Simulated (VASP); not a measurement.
# AcS (P6_3/mmc) in VASP: notebook

The runs below take AcS through relaxation of shape and atoms at fixed volume, single point, with PBEsol.

Program: VASP 6.6.1. These are calculated values, not measurements. Logs are shortened: lines on timing, memory, paths and dates and some standing lists are left out, and cuts for length are marked.

## 1. The cell of the first run

It takes space group P6_3/mmc (No. 194, hexagonal). Conventional cell: a = 4.031 Å, b = 4.031 Å, c = 7.607 Å, α = 90.00°, β = 90.00°, γ = 120.00°. Within 4.1 Å of Ac (site symmetry -3m) lie 6 S at 3.01 Å and 8 Ac at 3.80 to 4.03 Å. S (site symmetry -6m2) has 6 Ac at 3.01 Å and 6 S at 4.03 Å within 4.1 Å.

## 2. Relaxation of shape and atoms at fixed volume, PBEsol (26.76 Å³/atom)

The input, INCAR:

```
  ALGO = Normal
  EDIFF = 1E-6
  EDIFFG = -0.01
  ENCUT = 600
  GGA = PS
  IBRION = 2
  ISIF = 4
  ISMEAR = 0
  LASPH = T
  LCHARG = F
  LREAL = F
  LWAVE = F
  NELM = 100
  NSW = 60
  PREC = Accurate
  SIGMA = 0.05
```

The input, KPOINTS:

```
k-points
0
Gamma
  10 10 4
```

The input, POSCAR:

```
AcS
1.0
    4.0308788516      0.0000000000      0.0000000000
   -2.0154394258      3.4908434851      0.0000000000
    0.0000000000      0.0000000000      7.6070625823
Ac S
2 2
Direct
    0.0000000000      0.0000000000      0.0000000000
    0.0000000000      0.0000000000      0.5000000000
    0.3333333333      0.6666666667      0.2500000000
    0.6666666667      0.3333333333      0.7500000000
```

Potentials or basis: VASP PAW PBE potentials, release 64 (Ac, S).

Run with:

```
cat potpaw_PBE.64/Ac/POTCAR potpaw_PBE.64/S/POTCAR > POTCAR
mpirun -np 1 vasp_std > vasp.out
```

OUTCAR:

```text
EDIFF = 1E-6
   EDIFFG = -0.01
   ENCUT = 600
   GGA = PS
   IBRION = 2
   ISIF = 4
   ISMEAR = 0
   LASPH = T
   LREAL = F
   NELM = 100
   NSW = 60
   PREC = Accurate

 ion  position               nearest neighbor table
   1  0.000  0.000  0.000-   3 3.01   4 3.01   4 3.01   3 3.01   4 3.01   3 3.01
   2  0.000  0.000  0.500-   3 3.01   4 3.01   4 3.01   3 3.01   4 3.01   3 3.01
   3  0.333  0.667  0.250-   1 3.01   2 3.01   1 3.01   2 3.01   1 3.01   2 3.01
   4  0.667  0.333  0.750-   1 3.01   2 3.01   1 3.01   2 3.01   1 3.01   2 3.01

  LATTYP: Found a hexagonal cell.
 ALAT       =     4.0308788516
 C/A-ratio  =     1.8871970263

  Lattice vectors:

 A1 = (   4.0308788516,   0.0000000000,   0.0000000000)
 A2 = (  -2.0154394258,   3.4908434851,   0.0000000000)
 A3 = (   0.0000000000,   0.0000000000,   7.6070625823)

Analysis of symmetry for initial positions (statically):
=====================================================================
 Subroutine PRICEL returns:
 Original cell was already a primitive cell.

 Routine SETGRP: Setting up the symmetry group for a
 hexagonal supercell.

 Subroutine GETGRP returns: Found 24 space group operations
 (whereof 12 operations were pure point group operations)
 out of a pool of 24 trial point group operations.

The static configuration has the point symmetry D_3d.
 The point group associated with its full space group is D_6h.

Analysis of symmetry for dynamics (positions and initial velocities):
=====================================================================
 Subroutine PRICEL returns:
 Original cell was already a primitive cell.

 Routine SETGRP: Setting up the symmetry group for a
 hexagonal supercell.

 Subroutine GETGRP returns: Found 24 space group operations
 (whereof 12 operations were pure point group operations)
 out of a pool of 24 trial point group operations.

The dynamic configuration has the point symmetry D_3d.
 The point group associated with its full space group is D_6h.

 Subroutine INISYM returns: Found 24 space group operations
 (whereof 12 operations are pure point group operations),
 and found     1 'primitive' translations

----------------------------------------------------------------------------------------

                                     Primitive cell

  volume of cell :     107.0402

  direct lattice vectors                    reciprocal lattice vectors
     4.030878852  0.000000000  0.000000000     0.248084856  0.143231858  0.000000000
    -2.015439426  3.490843485  0.000000000     0.000000000  0.286463717  0.000000000
     0.000000000  0.000000000  7.607062582     0.000000000  0.000000000  0.131456786

  length of vectors
     4.030878852  4.030878852  7.607062582     0.286463717  0.286463717  0.131456786

  position of ions in fractional coordinates (direct lattice)
     0.000000000  0.000000000  0.000000000
     0.000000000  0.000000000  0.500000000
     0.333333333  0.666666667  0.250000000
     0.666666667  0.333333333  0.750000000

  ion indices of the primitive-cell ions
   primitive index   ion index
                 1           1
                 2           2
                 3           3
                 4           4

----------------------------------------------------------------------------------------

 KPOINTS: k-points

Automatic generation of k-mesh.
 Grid dimensions read from file:
 generate k-points for:   10   10    4

 Generating k-lattice:

  Cartesian coordinates                     Fractional coordinates (reciprocal lattice)
     0.024808486  0.014323186  0.000000000     0.100000000  0.000000000  0.000000000
     0.000000000  0.028646372  0.000000000     0.000000000  0.100000000  0.000000000
     0.000000000  0.000000000  0.032864197     0.000000000  0.000000000  0.250000000

  Length of vectors
     0.028646372  0.028646372  0.032864197

  Shift w.r.t. Gamma in fractional coordinates (k-lattice)
     0.000000000  0.000000000  0.000000000

 Subroutine IBZKPT returns following result:
 ===========================================

 Found     42 irreducible k-points:

 Following reciprocal coordinates:
            Coordinates               Weight
  0.000000  0.000000  0.000000      1.000000
  0.100000  0.000000  0.000000      6.000000
  0.200000  0.000000  0.000000      6.000000
  0.300000  0.000000  0.000000      6.000000
  0.400000  0.000000  0.000000      6.000000
  0.500000  0.000000  0.000000      3.000000
[... 16 lines left out ...]
  0.300000  0.100000  0.250000     24.000000
  0.400000  0.100000  0.250000     24.000000
 [... further k-points ...]
   k-points           NKPTS =     42   k-points in BZ     NKDIM =     42   number of bands    NBANDS=     21
   number of dos      NEDOS =    301   number of ions     NIONS =      4
   total plane-waves  NPLWV =  65536
   dimension x,y,z NGX =    32 NGY =   32 NGZ =   64
   dimension x,y,z NGXF=    64 NGYF=   64 NGZF=  128
   ions per type =               2   2
   NGX,Y,Z   is equivalent  to a cutoff of  13.20, 13.20, 13.99 a.u.
   NGXF,Y,Z  is equivalent  to a cutoff of  26.40, 26.40, 27.97 a.u.
 SYSTEM =  unknown system
   PREC   = accura    normal or accurate (medium, high low for compatibility)
   ISTART =      0    job   : 0-new  1-cont  2-samecut
   ICHARG =      2    charge: 1-file 2-atom 10-const
   ISPIN  =      1    spin polarized calculation?
   LNONCOLLINEAR =      F non collinear calculations
   LSORBIT =      F    spin-orbit coupling
   LASPH  =      T    aspherical Exc in radial PAW
   ENCUT  =  600.0 eV  44.10 Ry    6.64 a.u.   8.05  8.05 15.19*2*pi/ulx,y,z
   NELM   =    100;   NELMIN=  2; NELMDL= -5     # of ELM steps
   EDIFF  = 0.1E-05   stopping-criterion for ELM
   LREAL  =      F    real-space projection
   EDIFFG = -.1E-01   stopping-criterion for IOM
   NSW    =     60    number of steps for IOM
   IBRION =      2    ionic relax: 0-MD 1-quasi-New 2-CG
   NFREE  =      1    steps in history (QN), initial steepest desc. (CG)
   ISIF   =      4    stress and relaxation
   ISYM   =      2    0-nonsym 1-usesym 2-fastsym
   POTIM  = 0.5000    time-step for ionic-motion
   TEBEG  =    0.0;   TEEND  =   0.0 temperature during run
   PSTRESS=    0.0 pullay stress
   NELECT =      34.0000    total number of electrons
   NUPDOWN=      -1.0000    fix difference up-down
   EMIN   =  10.00;   EMAX   =-10.00  energy-range for DOS
   EFERMI =   0.00;   METHOD = LEGACY
   ISMEAR =     0;   SIGMA  =   0.05  broadening in eV -4-tet -1-fermi 0-gaus
   EFERMI_NEDOS =   21; number of points for ismear=-14 and -15
   IALGO  =     38    algorithm
   IMIX   =      4    mixing-type and parameters
     AMIX     =   0.40;   BMIX     =  1.00
     AMIX_MAG =   1.60;   BMIX_MAG =  1.00
  volume/ion in A,a.u.               =      26.76       180.59
  Fermi-wavevector in a.u.,A,eV,Ry     =   1.116997  2.110819 16.975755  1.247683
  Thomas-Fermi vector in A             =   2.253616
   LORBIT       =      0    0 simple, 1 ext, 2 COOP (PROOUT), +10 PAW based schemes
   GGA     = PS    functional components
   LHFCALC =     F    Hartree Fock is set to
   AEXX    =    0.0000 exact exchange contribution
   IVDW    =     0    specifies the selected vdW correction
   LEPSILON=     F    determine dielectric tensor
   LRPA    =     F    only Hartree local field effects (RPA)
 conjugate gradient relaxation of ions
 non-spin polarized calculation
 Gauss-broadening in eV      SIGMA  =   0.05
  energy-cutoff  :      600.00
  volume of cell :      107.04
 maximum number of plane-waves:      3592
   NGX = 17   NGY = 17   NGZ = 31

--------------------------------------- Ionic step        1  -------------------------------------------

 number of electron      34.0000000 magnetization

 Free energy of the ion-electron system (eV)
  ---------------------------------------------------
  ext. energy  EPLUGINS =         0.00000000
  ---------------------------------------------------
  free energy    TOTEN  =       -25.22854352 eV

  energy without entropy =      -25.22736860  energy(sigma->0) =      -25.22795606

------------------------ aborting loop because EDIFF is reached ----------------------------------------

  FORCE on cell =-STRESS in cart. coord.  units (eV):
  Direction    XX          YY          ZZ          XY          YZ          ZX
  --------------------------------------------------------------------------------------
  -------------------------------------------------------------------------------------
  Total        2.0806785      2.0806785      2.2313863      0.0000000     -0.0000000      0.0000000
  in kB       31.1435736     31.1435736     33.3993661      0.0000000     -0.0000000      0.0000000
  external PRESSURE =      31.8955044 kB  Pullay stress =       0.0000000 kB

 VOLUME and BASIS-vectors are now :
 -----------------------------------------------------------------------------
  energy-cutoff  :      600.00
  volume of cell :      107.04
      direct lattice vectors                 reciprocal lattice vectors
     4.030878852  0.000000000  0.000000000     0.248084856  0.143231858  0.000000000
    -2.015439426  3.490843485  0.000000000     0.000000000  0.286463717  0.000000000
     0.000000000  0.000000000  7.607062582     0.000000000  0.000000000  0.131456786
[... 39 lines left out ...]
 POSITION                                       TOTAL-FORCE (eV/Angst)
 -----------------------------------------------------------------------------------
      4.02844     -0.00000      7.61628        -0.000000      0.000000     -0.000000
      4.02844     -0.00000      3.80814        -0.000000     -0.000000     -0.000000
     -0.00000      2.32582      1.90407         0.000000     -0.000000      0.000000
      2.01422      1.16291      5.71221         0.000000      0.000000     -0.000000
 -----------------------------------------------------------------------------------
    total drift:                                0.000000     -0.000000     -0.000000

  FREE ENERGIE OF THE ION-ELECTRON SYSTEM (eV)
  ---------------------------------------------------
  free  energy   TOTEN  =       -25.2286778345 eV

  energy  without entropy=      -25.2274345947  energy(sigma->0) =      -25.22805621

--------------------------------------- Ionic step        3  -------------------------------------------

 number of electron      34.0000001 magnetization

 Free energy of the ion-electron system (eV)
  ---------------------------------------------------
  ext. energy  EPLUGINS =         0.00000000
  ---------------------------------------------------
  free energy    TOTEN  =       -25.22871974 eV

  energy without entropy =      -25.22738512  energy(sigma->0) =      -25.22805243

 E-fermi :   8.0039     XC(G=0): -10.3617

 val. band max:        7.9849180980   @ k =   0.5000   0.0000   0.0000
 cond. band min:       8.0098295427   @ k =   0.0000   0.0000   0.5000
 fundamental gap:      0.0249114446
 Fermi energy:         8.0038608663

 k-point     1 :       0.0000    0.0000    0.0000
  band No.  band energies     occupation
      1     -27.4919      2.00000
      2     -27.4280      2.00000
      3      -9.0361      2.00000
      4      -7.0109      2.00000
      5      -7.0109      2.00000
      6      -6.9879      2.00000
[... 13 lines left out ...]
     20       8.9391      0.00000
     21       9.1732      0.00000
[... 529 lines left out ...]
 k-point    24 :       0.4000    0.1000    0.2500
  band No.  band energies     occupation
      1     -27.4171      2.00000
      2     -27.3754      2.00000
      3      -8.6642      2.00000
      4      -8.1128      2.00000
      5      -7.8445      2.00000
      6      -7.4112      2.00000
[... 13 lines left out ...]
     20      10.6743      0.00000
     21      10.9555      0.00000

 [... further k-points ...]
[... 5 lines left out ...]
  --------------------------------------------------------------------------------------
  -------------------------------------------------------------------------------------
  Total        2.1080701      2.1080701      2.1069825      0.0000000      0.0000000      0.0000000
  in kB       31.5535714     31.5535714     31.5372920      0.0000000      0.0000000      0.0000000
  external PRESSURE =      31.5481449 kB  Pullay stress =       0.0000000 kB

 VOLUME and BASIS-vectors are now :
 -----------------------------------------------------------------------------
  energy-cutoff  :      600.00
  volume of cell :      107.04
      direct lattice vectors                 reciprocal lattice vectors
     4.026104279 -0.000000000  0.000000000     0.248379061  0.143401718  0.000000000
    -2.013052140  3.486708584  0.000000000     0.000000000  0.286803435  0.000000000
     0.000000000 -0.000000000  7.625115769    -0.000000000 -0.000000000  0.131145550

 POSITION                                       TOTAL-FORCE (eV/Angst)
 -----------------------------------------------------------------------------------
     -2.01305      3.48671      0.00000         0.000000     -0.000000     -0.000000
     -2.01305      3.48671      3.81256         0.000000      0.000000     -0.000000
     -0.00000      2.32447      1.90628        -0.000000     -0.000000     -0.000000
      2.01305      1.16224      5.71884         0.000000      0.000000      0.000000
 -----------------------------------------------------------------------------------
    total drift:                                0.000000     -0.000000      0.000000

  FREE ENERGIE OF THE ION-ELECTRON SYSTEM (eV)
  ---------------------------------------------------
  free  energy   TOTEN  =       -25.2287197369 eV

  energy  without entropy=      -25.2273851195  energy(sigma->0) =      -25.22805243

 reached required accuracy - stopping structural energy minimisation
```

Wall time 96 s (1 thread of Intel Xeon 6975P-C (Granite Rapids), shared host); peak memory 0.33 GiB.

Results:

* Free energy: -25.2287 eV
* Energy gained by relaxing: 0.0 meV/atom
* Ionic steps: 3
* Pressure after relaxing: 3.2 GPa
* Band gap on the k mesh: zero (bands 17 and 18 overlap by 1.12 eV)

The path:
| step | energy change (eV) | largest force (eV/Å) | pressure (GPa) | volume (Å³) |
| --- | --- | --- | --- | --- |
| 1 | 0.0000 | 0.0000 | 3.19 | 107.04 |
| 2 | -0.0001 | 0.0000 | 3.18 | 107.04 |
| 3 | -0.0002 | 0.0000 | 3.15 | 107.04 |

Final structure:
```
Ac S
1.0
     4.02610    0.00000    0.00000
    -2.01305    3.48671    0.00000
     0.00000    0.00000    7.62512
Ac S
2 2
Direct
  0.00000 0.00000 0.00000
  0.00000 0.00000 0.50000
  0.33333 0.66667 0.25000
  0.66667 0.33333 0.75000
```

Caveat: the PAW data sets were made with another functional, which shifts forces and pressure a little; spin-orbit coupling is left out, which moves the levels of the heavy elements.

## 3. Single point, PBEsol

This run uses another cell than the first one, of 27.76 Å³/atom.

The input, INCAR:

```
SYSTEM = AcS
  PREC = Accurate
  ENCUT = 520
  EDIFF = 1E-6
  ISMEAR = 0
  SIGMA = 0.05
  LREAL = .FALSE.
  LASPH = .TRUE.
  NELM = 100
  ALGO = Normal
  ISIF = 2
  LWAVE = .FALSE.
  LCHARG = .FALSE.
  GGA = PS
  NBANDS = 25
```

The input, KPOINTS:

```
regular mesh
0
G
  10 10 4
  0 0 0
```

The input, POSCAR:

```
AcS
1.0
    4.0902810605      0.0000000000      0.0000000000
   -2.0451405303      3.5422873070      0.0000000000
    0.0000000000      0.0000000000      7.6648777408
Ac S
2 2
Direct
    0.0000000000      0.0000000000      0.0000000000
    0.0000000000      0.0000000000      0.5000000000
    0.3333333333      0.6666666667      0.2500000000
    0.6666666667      0.3333333333      0.7500000000
```

Potentials or basis: VASP PAW PBE potentials, release 64 (Ac, S).

Run with:

```
cat potpaw_PBE.64/Ac/POTCAR potpaw_PBE.64/S/POTCAR > POTCAR
mpirun -np 1 vasp_std > vasp.out
```

It took 2 min on 1 thread of Intel Xeon Platinum 8488C (Sapphire Rapids), shared host; peak memory 0.29 GiB.

Results (log left out):

```
Free energy            : -25.2700 eV
Pressure               : 0.3 GPa
Band gap on the k mesh : zero (bands 17 and 18 overlap by 1.06 eV)
```

Stress tensor (GPa, compression positive):
```
0.24 0.00 0.00
0.00 0.24 0.00
0.00 0.00 0.34
```

Levels at points of the mesh, in eV from the Fermi level:
```csv
k point,band 13,band 14,band 15,band 16,band 17,band 18,band 19,band 20,band 21,band 22
"(0.00, 0.00, 0.00)",-4.25,-3.52,-3.24,-3.24,-1.63,0.50,0.87,0.87,1.06,1.06
"(0.50, 0.00, 0.00)",-4.51,-3.68,-3.32,-3.22,-1.47,0.01,2.61,2.92,3.00,3.19
"(0.00, 0.00, 0.50)",-3.81,-3.81,-3.81,-3.81,0.02,0.02,1.55,1.55,1.55,1.55
"(0.50, 0.00, 0.50)",-4.30,-4.30,-3.92,-3.92,-0.34,-0.34,2.27,2.27,3.40,3.40
```

Caveat: the PAW data sets were made with another functional, which shifts forces and pressure a little; spin-orbit coupling is left out, which moves the levels of the heavy elements.

(Part 1 of 2 ends here.)

The gap in the log of VASP goes by the Fermi energy; the results here count the filled bands.